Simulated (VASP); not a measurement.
# CsSnBr3 (Pm-3m) in VASP: single point with PBE

Aim: the single point of CsSnBr3 with PBE.

Program: VASP 6.6.1. These are calculated values, not measurements. Logs are shortened: lines on timing, memory, paths and dates and some standing lists are left out, and cuts for length are marked.

## 1. The cell of the first run

Symmetry: Pm-3m, No. 221, cubic system. Conventional cell: a = 5.895 Å, b = 5.895 Å, c = 5.895 Å, α = 90.00°, β = 90.00°, γ = 90.00°. Cs (site symmetry m-3m) has 12 Br at 4.17 Å and 8 Sn at 5.11 Å within 5.5 Å. Within 3.9 Å of Sn (site symmetry m-3m) lie 6 Br at 2.95 Å. Within 3.9 Å of Br (site symmetry 4/mmm) lie 2 Sn at 2.95 Å.

## 2. Single point, PBE

The input, INCAR:

```
SYSTEM = CsSnBr3
ALGO = Normal ; EDIFF = 1E-6
ENCUT = 500 ; GGA = PE
GGA_COMPAT = .FALSE. ; ISIF = 2
ISMEAR = 0 ; LASPH = .TRUE.
LCHARG = .FALSE. ; LREAL = .FALSE.
LWAVE = .FALSE. ; NBANDS = 30
NELM = 120 ; PREC = Accurate
SIGMA = 0.1
```

The input, KPOINTS:

```
k-points
0
G
  4 4 4
  0 0 0
```

The input, POSCAR:

```
CsSnBr3
1.0
    5.8952862713      0.0000000000      0.0000000000
    0.0000000000      5.8952862713      0.0000000000
    0.0000000000      0.0000000000      5.8952862713
Cs Sn Br
1 1 3
Direct
    0.0000000000      0.0000000000      0.0000000000
    0.5000000000      0.5000000000      0.5000000000
    0.5000000000      0.5000000000      0.0000000000
    0.5000000000      0.0000000000      0.5000000000
    0.0000000000      0.5000000000      0.5000000000
```

Potentials or basis: VASP PAW PBE potentials, release 64 (Cs_sv, Sn_d, Br).

Run with:

```console
cat potpaw_PBE.64/Cs_sv/POTCAR potpaw_PBE.64/Sn_d/POTCAR potpaw_PBE.64/Br/POTCAR > POTCAR
mpirun -np 1 vasp_std > vasp.out
```

OUTCAR:

```text
SYSTEM = CsSnBr3
   EDIFF = 1E-6
   ENCUT = 500
   GGA = PE
   ISIF = 2
   ISMEAR = 0
   LASPH = .TRUE.
   LREAL = .FALSE.
   NELM = 120
   PREC = Accurate

 ion  position               nearest neighbor table
   1  0.000  0.000  0.000-
   2  0.500  0.500  0.500-   3 2.95   4 2.95   5 2.95   3 2.95   4 2.95   5 2.95
   3  0.500  0.500  0.000-   2 2.95   2 2.95
   4  0.500  0.000  0.500-   2 2.95   2 2.95
   5  0.000  0.500  0.500-   2 2.95   2 2.95

  LATTYP: Found a simple cubic cell.
 ALAT       =     5.8952862713

  Lattice vectors:

 A1 = (   5.8952862713,   0.0000000000,   0.0000000000)
 A2 = (   0.0000000000,   5.8952862713,   0.0000000000)
 A3 = (   0.0000000000,   0.0000000000,   5.8952862713)

Analysis of symmetry for initial positions (statically):
=====================================================================
 Subroutine PRICEL returns:
 Original cell was already a primitive cell.

 Routine SETGRP: Setting up the symmetry group for a
 simple cubic supercell.

 Subroutine GETGRP returns: Found 48 space group operations
 (whereof 48 operations were pure point group operations)
 out of a pool of 48 trial point group operations.

The static configuration has the point symmetry O_h .

Analysis of symmetry for dynamics (positions and initial velocities):
=====================================================================
 Subroutine PRICEL returns:
 Original cell was already a primitive cell.

 Routine SETGRP: Setting up the symmetry group for a
 simple cubic supercell.

 Subroutine GETGRP returns: Found 48 space group operations
 (whereof 48 operations were pure point group operations)
 out of a pool of 48 trial point group operations.

The dynamic configuration has the point symmetry O_h .

 Subroutine INISYM returns: Found 48 space group operations
 (whereof 48 operations are pure point group operations),
 and found     1 'primitive' translations

----------------------------------------------------------------------------------------

                                     Primitive cell

  volume of cell :     204.8871

  direct lattice vectors                    reciprocal lattice vectors
     5.895286271  0.000000000  0.000000000     0.169627047  0.000000000  0.000000000
     0.000000000  5.895286271  0.000000000     0.000000000  0.169627047  0.000000000
     0.000000000  0.000000000  5.895286271     0.000000000  0.000000000  0.169627047

  length of vectors
     5.895286271  5.895286271  5.895286271     0.169627047  0.169627047  0.169627047

  position of ions in fractional coordinates (direct lattice)
     0.000000000  0.000000000  0.000000000
     0.500000000  0.500000000  0.500000000
     0.500000000  0.500000000  0.000000000
     0.500000000  0.000000000  0.500000000
     0.000000000  0.500000000  0.500000000

  ion indices of the primitive-cell ions
   primitive index   ion index
                 1           1
                 2           2
                 3           3
                 4           4
                 5           5

----------------------------------------------------------------------------------------

 KPOINTS: k-points

Automatic generation of k-mesh.
 Grid dimensions read from file:
 generate k-points for:    4    4    4

 Generating k-lattice:

  Cartesian coordinates                     Fractional coordinates (reciprocal lattice)
     0.042406762  0.000000000  0.000000000     0.250000000  0.000000000  0.000000000
     0.000000000  0.042406762  0.000000000     0.000000000  0.250000000  0.000000000
     0.000000000  0.000000000  0.042406762     0.000000000  0.000000000  0.250000000

  Length of vectors
     0.042406762  0.042406762  0.042406762

  Shift w.r.t. Gamma in fractional coordinates (k-lattice)
     0.000000000  0.000000000  0.000000000

 Subroutine IBZKPT returns following result:
 ===========================================

 Found     10 irreducible k-points:

 Following reciprocal coordinates:
            Coordinates               Weight
  0.000000  0.000000  0.000000      1.000000
  0.250000  0.000000  0.000000      6.000000
  0.500000  0.000000  0.000000      3.000000
  0.250000  0.250000  0.000000     12.000000
  0.500000  0.250000  0.000000     12.000000
  0.500000  0.500000  0.000000      3.000000
  0.250000  0.250000  0.250000      8.000000
  0.500000  0.250000  0.250000     12.000000
  0.500000  0.500000  0.250000      6.000000
  0.500000  0.500000  0.500000      1.000000
   k-points           NKPTS =     10   k-points in BZ     NKDIM =     10   number of bands    NBANDS=     30
   number of dos      NEDOS =    301   number of ions     NIONS =      5
   total plane-waves  NPLWV = 110592
   dimension x,y,z NGX =    48 NGY =   48 NGZ =   48
   dimension x,y,z NGXF=    96 NGYF=   96 NGZF=   96
   ions per type =               1   1   3
   NGX,Y,Z   is equivalent  to a cutoff of  13.54, 13.54, 13.54 a.u.
   NGXF,Y,Z  is equivalent  to a cutoff of  27.07, 27.07, 27.07 a.u.
 SYSTEM =  CsSnBr3
   PREC   = accura    normal or accurate (medium, high low for compatibility)
   ISTART =      0    job   : 0-new  1-cont  2-samecut
   ICHARG =      2    charge: 1-file 2-atom 10-const
   ISPIN  =      1    spin polarized calculation?
   LNONCOLLINEAR =      F non collinear calculations
   LSORBIT =      F    spin-orbit coupling
   LASPH  =      T    aspherical Exc in radial PAW
   ENCUT  =  500.0 eV  36.75 Ry    6.06 a.u.  10.75 10.75 10.75*2*pi/ulx,y,z
   NELM   =    120;   NELMIN=  2; NELMDL= -5     # of ELM steps
   EDIFF  = 0.1E-05   stopping-criterion for ELM
   LREAL  =      F    real-space projection
   EDIFFG = 0.1E-04   stopping-criterion for IOM
   NSW    =      0    number of steps for IOM
   IBRION =     -1    ionic relax: 0-MD 1-quasi-New 2-CG
   NFREE  =      0    steps in history (QN), initial steepest desc. (CG)
   ISIF   =      2    stress and relaxation
   ISYM   =      2    0-nonsym 1-usesym 2-fastsym
   POTIM  = 0.5000    time-step for ionic-motion
   TEBEG  =    0.0;   TEEND  =   0.0 temperature during run
   PSTRESS=    0.0 pullay stress
   NELECT =      44.0000    total number of electrons
   NUPDOWN=      -1.0000    fix difference up-down
   EMIN   =  10.00;   EMAX   =-10.00  energy-range for DOS
   EFERMI =   0.00;   METHOD = LEGACY
   ISMEAR =     0;   SIGMA  =   0.10  broadening in eV -4-tet -1-fermi 0-gaus
   EFERMI_NEDOS =   21; number of points for ismear=-14 and -15
   IALGO  =     38    algorithm
   IMIX   =      4    mixing-type and parameters
     AMIX     =   0.40;   BMIX     =  1.00
     AMIX_MAG =   1.60;   BMIX_MAG =  1.00
  volume/ion in A,a.u.               =      40.98       276.53
  Fermi-wavevector in a.u.,A,eV,Ry     =   0.980364  1.852620 13.076752  0.961114
  Thomas-Fermi vector in A             =   2.111289
   LORBIT       =      0    0 simple, 1 ext, 2 COOP (PROOUT), +10 PAW based schemes
   GGA     = PE    functional components
   LHFCALC =     F    Hartree Fock is set to
   AEXX    =    0.0000 exact exchange contribution
   IVDW    =     0    specifies the selected vdW correction
   LEPSILON=     F    determine dielectric tensor
   LRPA    =     F    only Hartree local field effects (RPA)
 non-spin polarized calculation
 Gauss-broadening in eV      SIGMA  =   0.10
  energy-cutoff  :      500.00
  volume of cell :      204.89
 maximum number of plane-waves:      5248
 NGX is ok and might be reduce to    48

 number of electron      43.9999993 magnetization

 Free energy of the ion-electron system (eV)
  ---------------------------------------------------
  ext. energy  EPLUGINS =         0.00000000
  ---------------------------------------------------
  free energy    TOTEN  =       -15.79238624 eV

  energy without entropy =      -15.79238613  energy(sigma->0) =      -15.79238619

 E-fermi :   2.1150     XC(G=0):  -7.5389

 val. band max:        1.8022079287   @ k =   0.5000   0.5000   0.5000
 cond. band min:       2.4442539452   @ k =   0.5000   0.5000   0.5000
 fundamental gap:      0.6420460165
 Fermi energy:         2.1150386710

 k-point     1 :       0.0000    0.0000    0.0000
  band No.  band energies     occupation
      1     -20.3009      2.00000
      2     -20.2955      2.00000
      3     -20.2955      2.00000
      4     -20.2742      2.00000
      5     -20.2742      2.00000
      6     -20.2742      2.00000
[... 22 lines left out ...]
     29       6.6792      0.00000
     30       6.6792      0.00000

 k-point     2 :       0.2500    0.0000    0.0000
  band No.  band energies     occupation
      1     -20.3004      2.00000
      2     -20.2955      2.00000
      3     -20.2930      2.00000
      4     -20.2743      2.00000
      5     -20.2743      2.00000
      6     -20.2742      2.00000
[... 22 lines left out ...]
     29       6.1707      0.00000
     30       6.8263      0.00000

 k-point     3 :       0.5000    0.0000    0.0000
  band No.  band energies     occupation
      1     -20.2999      2.00000
      2     -20.2955      2.00000
      3     -20.2906      2.00000
      4     -20.2744      2.00000
      5     -20.2744      2.00000
      6     -20.2742      2.00000
[... 22 lines left out ...]
     29       6.6037      0.00000
     30       7.1865      0.00000

 k-point     4 :       0.2500    0.2500    0.0000
  band No.  band energies     occupation
      1     -20.3001      2.00000
      2     -20.2942      2.00000
      3     -20.2918      2.00000
      4     -20.2743      2.00000
      5     -20.2743      2.00000
      6     -20.2743      2.00000
[... 154 lines left out ...]
     29       6.8869      0.00000
     30       6.9268      0.00000

 k-point     9 :       0.5000    0.5000    0.2500
  band No.  band energies     occupation
      1     -20.2989      2.00000
      2     -20.2906      2.00000
      3     -20.2881      2.00000
      4     -20.2744      2.00000
      5     -20.2744      2.00000
      6     -20.2743      2.00000
[... 22 lines left out ...]
     29       6.5905      0.00000
     30       7.1350      0.00000

 k-point    10 :       0.5000    0.5000    0.5000
  band No.  band energies     occupation
      1     -20.2984      2.00000
      2     -20.2881      2.00000
      3     -20.2881      2.00000
      4     -20.2745      2.00000
      5     -20.2745      2.00000
      6     -20.2745      2.00000
[... 22 lines left out ...]
     29       6.3194      0.00000
     30       7.5521      0.00000

------------------------ aborting loop because EDIFF is reached ----------------------------------------

  FORCE on cell =-STRESS in cart. coord.  units (eV):
  Direction    XX          YY          ZZ          XY          YZ          ZX
  --------------------------------------------------------------------------------------
  -------------------------------------------------------------------------------------
  Total        0.1796551      0.1796551      0.1796551     -0.0000000     -0.0000000     -0.0000000
  in kB        1.4048676      1.4048676      1.4048676     -0.0000000     -0.0000000     -0.0000000
  external PRESSURE =       1.4048676 kB  Pullay stress =       0.0000000 kB

 VOLUME and BASIS-vectors are now :
 -----------------------------------------------------------------------------
  energy-cutoff  :      500.00
  volume of cell :      204.89
      direct lattice vectors                 reciprocal lattice vectors
     5.895286271  0.000000000  0.000000000     0.169627047  0.000000000  0.000000000
     0.000000000  5.895286271  0.000000000     0.000000000  0.169627047  0.000000000
     0.000000000  0.000000000  5.895286271     0.000000000  0.000000000  0.169627047

 POSITION                                       TOTAL-FORCE (eV/Angst)
 -----------------------------------------------------------------------------------
      0.00000      0.00000      0.00000         0.000000      0.000000      0.000000
      2.94764      2.94764      2.94764         0.000000      0.000000      0.000000
      2.94764      2.94764      0.00000         0.000000      0.000000      0.000000
      2.94764      0.00000      2.94764         0.000000      0.000000      0.000000
      0.00000      2.94764      2.94764         0.000000      0.000000      0.000000
 -----------------------------------------------------------------------------------
    total drift:                                0.000000     -0.000000     -0.000000

  FREE ENERGIE OF THE ION-ELECTRON SYSTEM (eV)
  ---------------------------------------------------
  free  energy   TOTEN  =       -15.7923862358 eV

  energy  without entropy=      -15.7923861343  energy(sigma->0) =      -15.79238619
```

It took 50 s on 1 thread of AMD EPYC 7R13 (Zen 3), shared host; peak memory 0.31 GiB.

What came out:

* Free energy: -15.7924 eV
* Pressure: 0.1 GPa
* Band gap on the k mesh: 0.64 eV

Caveat: semilocal functionals underestimate gaps, and a narrow one can read as zero; spin-orbit coupling is left out, which moves the levels of the heavy elements. A k mesh can miss the band edges.
